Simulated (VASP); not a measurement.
# MoSeS in VASP: single point with PBEsol+D3(BJ)

Aim: the single point of MoSeS with PBEsol+D3(BJ).

Everything below comes from runs of VASP 6.6.1. Logs are shortened: lines on timing, memory, paths and dates and some standing lists are left out, and cuts for length are marked.

## 1. The cell of the first run

The cell holds a slab with vacuum, 3 atoms: a = 3.274 Å, b = 3.274 Å, c = 24.520 Å, α = 90.00°, β = 90.00°, γ = 120.00°.

## 2. Single point, PBEsol+D3(BJ)

INCAR

```
SYSTEM = MoSeS
ALGO = Normal
DIPOL = 0.5 0.5 0.614
EDIFF = 1E-6
ENCUT = 400
GGA = PS
GGA_COMPAT = .False.
IDIPOL = 3
ISIF = 2
ISMEAR = 0
IVDW = 12
LASPH = .True.
LCHARG = .False.
LDIPOL = .True.
LREAL = .False.
LWAVE = .False.
NBANDS = 20
NELM = 120
NELMDL = -8
PREC = Accurate
SIGMA = 0.04
```

KPOINTS

```
k-points
0
Gamma
  12 12 1
  0 0 0
```

POSCAR

```
MoSeS
1.0
    3.2740703218      0.0000000000      0.0000000000
   -1.6370351609      2.8354280724      0.0000000000
    0.0000000000      0.0000000000     24.5200000000
S Mo Se
1 1 1
Direct
    0.0000000000      0.0000000000      0.5505638276
    0.3333333333      0.6666666667      0.6111628253
    0.0000000000      0.0000000000      0.6792909336
```

Potentials or basis: VASP PAW PBE potentials, release 64 (S, Mo_sv, Se).

On the command line:

```bash
$ cat potpaw_PBE.64/S/POTCAR potpaw_PBE.64/Mo_sv/POTCAR potpaw_PBE.64/Se/POTCAR > POTCAR
$ mpirun -np 1 vasp_std > vasp.out
```

OUTCAR:

```text
SYSTEM = MoSeS
   EDIFF = 1E-6
   ENCUT = 400
   GGA = PS
   ISIF = 2
   ISMEAR = 0
   IVDW = 12
   LASPH = .True.
   LREAL = .False.
   NELM = 120
   NELMDL = -8
   PREC = Accurate
 IVDW          = 12

 ion  position               nearest neighbor table
   1  0.000  0.000  0.551-   2 2.40   2 2.40   2 2.40
   2  0.333  0.667  0.611-   1 2.40   1 2.40   1 2.40   3 2.52   3 2.52   3 2.52
   3  0.000  0.000  0.679-   2 2.52   2 2.52   2 2.52

  LATTYP: Found a hexagonal cell.
 ALAT       =     3.2740703218
 C/A-ratio  =     7.4891488545

  Lattice vectors:

 A1 = (   3.2740703218,   0.0000000000,   0.0000000000)
 A2 = (  -1.6370351609,   2.8354280724,   0.0000000000)
 A3 = (   0.0000000000,   0.0000000000,  24.5200000000)

Analysis of symmetry for initial positions (statically):
=====================================================================
 Subroutine PRICEL returns:
 Original cell was already a primitive cell.

 Routine SETGRP: Setting up the symmetry group for a
 hexagonal supercell.

 Subroutine GETGRP returns: Found  6 space group operations
 (whereof  6 operations were pure point group operations)
 out of a pool of 24 trial point group operations.

The static configuration has the point symmetry C_3v.

Analysis of symmetry for dynamics (positions and initial velocities):
=====================================================================
 Subroutine PRICEL returns:
 Original cell was already a primitive cell.

 Routine SETGRP: Setting up the symmetry group for a
 hexagonal supercell.

 Subroutine GETGRP returns: Found  6 space group operations
 (whereof  6 operations were pure point group operations)
 out of a pool of 24 trial point group operations.

The dynamic configuration has the point symmetry C_3v.

 Subroutine INISYM returns: Found  6 space group operations
 (whereof  6 operations are pure point group operations),
 and found     1 'primitive' translations

----------------------------------------------------------------------------------------

                                     Primitive cell

  volume of cell :     227.6287

  direct lattice vectors                    reciprocal lattice vectors
     3.274070322  0.000000000  0.000000000     0.305430214  0.176340216  0.000000000
    -1.637035161  2.835428072  0.000000000     0.000000000  0.352680433  0.000000000
     0.000000000  0.000000000 24.520000000     0.000000000  0.000000000  0.040783034

  length of vectors
     3.274070322  3.274070322 24.520000000     0.352680433  0.352680433  0.040783034

  position of ions in fractional coordinates (direct lattice)
     0.000000000  0.000000000  0.550563828
     0.333333333  0.666666667  0.611162825
     0.000000000  0.000000000  0.679290934

  ion indices of the primitive-cell ions
   primitive index   ion index
                 1           1
                 2           2
                 3           3

----------------------------------------------------------------------------------------

 KPOINTS: k-points

Automatic generation of k-mesh.
 Grid dimensions read from file:
 generate k-points for:   12   12    1

 Generating k-lattice:

  Cartesian coordinates                     Fractional coordinates (reciprocal lattice)
     0.025452518  0.014695018  0.000000000     0.083333333  0.000000000  0.000000000
     0.000000000  0.029390036  0.000000000     0.000000000  0.083333333  0.000000000
     0.000000000  0.000000000  0.040783034     0.000000000  0.000000000  1.000000000

  Length of vectors
     0.029390036  0.029390036  0.040783034

  Shift w.r.t. Gamma in fractional coordinates (k-lattice)
     0.000000000  0.000000000  0.000000000

 Subroutine IBZKPT returns following result:
 ===========================================

 Found     19 irreducible k-points:

 Following reciprocal coordinates:
            Coordinates               Weight
  0.000000  0.000000  0.000000      1.000000
  0.083333 -0.000000  0.000000      6.000000
  0.166667  0.000000  0.000000      6.000000
  0.250000 -0.000000  0.000000      6.000000
  0.333333  0.000000  0.000000      6.000000
  0.416667  0.000000  0.000000      6.000000
[... 11 lines left out ...]
  0.333333  0.250000  0.000000     12.000000
  0.333333  0.333333  0.000000      2.000000
   k-points           NKPTS =     19   k-points in BZ     NKDIM =     19   number of bands    NBANDS=     20
   number of dos      NEDOS =    301   number of ions     NIONS =      3
   total plane-waves  NPLWV =  92160
   dimension x,y,z NGX =    24 NGY =   24 NGZ =  160
   dimension x,y,z NGXF=    48 NGYF=   48 NGZF=  320
   ions per type =               1   1   1
   NGX,Y,Z   is equivalent  to a cutoff of  12.19, 12.19, 10.85 a.u.
   NGXF,Y,Z  is equivalent  to a cutoff of  24.37, 24.37, 21.70 a.u.
 SYSTEM =  MoSeS
   PREC   = accura    normal or accurate (medium, high low for compatibility)
   ISTART =      0    job   : 0-new  1-cont  2-samecut
   ICHARG =      2    charge: 1-file 2-atom 10-const
   ISPIN  =      1    spin polarized calculation?
   LNONCOLLINEAR =      F non collinear calculations
   LSORBIT =      F    spin-orbit coupling
   LASPH  =      T    aspherical Exc in radial PAW
   ENCUT  =  400.0 eV  29.40 Ry    5.42 a.u.   5.34  5.34 39.99*2*pi/ulx,y,z
   NELM   =    120;   NELMIN=  2; NELMDL= -8     # of ELM steps
   EDIFF  = 0.1E-05   stopping-criterion for ELM
   LREAL  =      F    real-space projection
   EDIFFG = 0.1E-04   stopping-criterion for IOM
   NSW    =      0    number of steps for IOM
   IBRION =     -1    ionic relax: 0-MD 1-quasi-New 2-CG
   NFREE  =      0    steps in history (QN), initial steepest desc. (CG)
   ISIF   =      2    stress and relaxation
   ISYM   =      2    0-nonsym 1-usesym 2-fastsym
   POTIM  = 0.5000    time-step for ionic-motion
   TEBEG  =    0.0;   TEEND  =   0.0 temperature during run
   PSTRESS=    0.0 pullay stress
   NELECT =      26.0000    total number of electrons
   NUPDOWN=      -1.0000    fix difference up-down
   EMIN   =  10.00;   EMAX   =-10.00  energy-range for DOS
   EFERMI =   0.00;   METHOD = LEGACY
   ISMEAR =     0;   SIGMA  =   0.04  broadening in eV -4-tet -1-fermi 0-gaus
   EFERMI_NEDOS =   21; number of points for ismear=-14 and -15
   IALGO  =     38    algorithm
   IMIX   =      4    mixing-type and parameters
     AMIX     =   0.40;   BMIX     =  1.00
     AMIX_MAG =   1.60;   BMIX_MAG =  1.00
  volume/ion in A,a.u.               =      75.88       512.04
  Fermi-wavevector in a.u.,A,eV,Ry     =   0.794310  1.501029  8.584310  0.630929
  Thomas-Fermi vector in A             =   1.900417
   LORBIT       =      0    0 simple, 1 ext, 2 COOP (PROOUT), +10 PAW based schemes
   GGA     = PS    functional components
   LHFCALC =     F    Hartree Fock is set to
   AEXX    =    0.0000 exact exchange contribution
   IVDW    =    12    specifies the selected vdW correction
   LEPSILON=     F    determine dielectric tensor
   LRPA    =     F    only Hartree local field effects (RPA)
 non-spin polarized calculation
 Gauss-broadening in eV      SIGMA  =   0.04
  energy-cutoff  :      400.00
  volume of cell :      227.63
 maximum number of plane-waves:      4219
 NGX is ok and might be reduce to    24
   NGX = 11   NGY = 11   NGZ = 79

 dipolmoment           0.000000      0.000000      0.000017 electrons x Angstroem

 number of electron      25.9999999 magnetization

 dipolmoment           0.000000      0.000000     -0.035734 electrons x Angstroem

 Free energy of the ion-electron system (eV)
  ---------------------------------------------------
  ext. energy  EPLUGINS =         0.00000000
  ---------------------------------------------------
  free energy    TOTEN  =       -22.43873547 eV

  energy without entropy =      -22.43873547  energy(sigma->0) =      -22.43873547

 E-fermi :  -2.3278     XC(G=0):  -3.1539

 val. band max:       -2.5348775373   @ k =   0.0000   0.0000   0.0000
 cond. band min:      -1.3269964837   @ k =   0.3333   0.3333   0.0000
 fundamental gap:      1.2078810536
 Fermi energy:        -2.3277860399

 k-point     1 :       0.0000    0.0000    0.0000
  band No.  band energies     occupation
      1     -63.4511      2.00000
      2     -37.6250      2.00000
      3     -37.4655      2.00000
      4     -37.4655      2.00000
      5     -16.9219      2.00000
      6     -15.5244      2.00000
[... 12 lines left out ...]
     19       2.8998      0.00000
     20       3.0499      0.00000

 k-point     2 :       0.0833   -0.0000    0.0000
  band No.  band energies     occupation
      1     -63.4493      2.00000
      2     -37.6209      2.00000
      3     -37.4850      2.00000
      4     -37.4698      2.00000
      5     -16.8262      2.00000
      6     -15.4809      2.00000
[... 12 lines left out ...]
     19       3.1352      0.00000
     20       3.1871      0.00000

 k-point     3 :       0.1667    0.0000    0.0000
  band No.  band energies     occupation
      1     -63.4445      2.00000
      2     -37.6101      2.00000
      3     -37.5386      2.00000
      4     -37.4820      2.00000
      5     -16.5534      2.00000
      6     -15.3580      2.00000
[... 12 lines left out ...]
     19       3.5395      0.00000
     20       3.5981      0.00000

 k-point     4 :       0.2500   -0.0000    0.0000
  band No.  band energies     occupation
      1     -63.4379      2.00000
      2     -37.6109      2.00000
      3     -37.5953      2.00000
      4     -37.4987      2.00000
      5     -16.1479      2.00000
      6     -15.1783      2.00000
[... 314 lines left out ...]
 k-point    18 :       0.3333    0.2500    0.0000
  band No.  band energies     occupation
      1     -63.4222      2.00000
      2     -37.7040      2.00000
      3     -37.6143      2.00000
      4     -37.5602      2.00000
      5     -14.9820      2.00000
      6     -14.6535      2.00000
[... 12 lines left out ...]
     19       5.1382      0.00000
     20       6.3206      0.00000

 k-point    19 :       0.3333    0.3333    0.0000
  band No.  band energies     occupation
      1     -63.4213      2.00000
      2     -37.6839      2.00000
      3     -37.6463      2.00000
      4     -37.5582      2.00000
      5     -14.9085      2.00000
      6     -14.6151      2.00000
[... 12 lines left out ...]
     19       4.5136      0.00000
     20       6.7048      0.00000

------------------------ aborting loop because EDIFF is reached ----------------------------------------

 vacuum level on the upper side and lower side of the slab       (xc-potential included)        -0.351         0.329

 Edisp (eV)   -0.76585

 E8    (eV) :    -0.5128

  FORCE on cell =-STRESS in cart. coord.  units (eV):
  Direction    XX          YY          ZZ          XY          YZ          ZX
  --------------------------------------------------------------------------------------
  -------------------------------------------------------------------------------------
  Total      -2.53763    -2.53763     0.25586     0.00000    -0.00000     0.00000
  in kB     -17.86126   -17.86126     1.80087     0.00000    -0.00000     0.00000
  external pressure =      -11.31 kB  Pullay stress =        0.00 kB

 VOLUME and BASIS-vectors are now :
 -----------------------------------------------------------------------------
  energy-cutoff  :      400.00
  volume of cell :      227.63
      direct lattice vectors                 reciprocal lattice vectors
     3.274070322  0.000000000  0.000000000     0.305430214  0.176340216  0.000000000
    -1.637035161  2.835428072  0.000000000     0.000000000  0.352680433  0.000000000
     0.000000000  0.000000000 24.520000000     0.000000000  0.000000000  0.040783034

 POSITION                                       TOTAL-FORCE (eV/Angst)
 -----------------------------------------------------------------------------------
      0.00000      0.00000     13.49983         0.000000      0.000000     -0.204347
     -0.00000      1.89029     14.98571        -0.000000      0.000000      0.163191
      0.00000      0.00000     16.65621         0.000000     -0.000000      0.041156
 -----------------------------------------------------------------------------------
    total drift:                                0.000000     -0.000000      0.000236

  FREE ENERGIE OF THE ION-ELECTRON SYSTEM (eV)
  ---------------------------------------------------
  free  energy   TOTEN  =       -23.2045813233 eV

  energy  without entropy=      -23.2045813233  energy(sigma->0) =      -23.20458132

 vacuum level on the upper side and lower side of the slab         2.621         3.343
```

Run time: 2.2 min. Hardware: 1 thread of AMD EPYC 7R43 (Zen 3), shared host; peak memory 0.27 GiB.

Results:

```
Free energy                : -23.2046 eV
Largest force              : 0.204 eV/Å
Band gap on the k mesh     : 1.21 eV (least direct gap 1.45 eV)
Dispersion energy per atom : -0.255 eV
```

Forces in eV/Å, atoms in the order of the input:
```
S    0.000  0.000 -0.204
Mo   0.000  0.000  0.163
Se   0.000  0.000  0.041
```

Levels at points of the mesh, in eV from the valence-band top:
```csv
k point,band 10,band 11,band 12,band 13,band 14,band 15,band 16,band 17
"(0.00, 0.00, 0.00)",-1.91,-1.54,-1.54,0.00,2.61,2.61,2.99,2.99
"(0.50, 0.00, 0.00)",-3.28,-1.91,-1.08,-0.79,1.79,2.25,3.53,4.09
```

Caveat: the PAW data sets were made with another functional, which shifts forces and pressure a little.
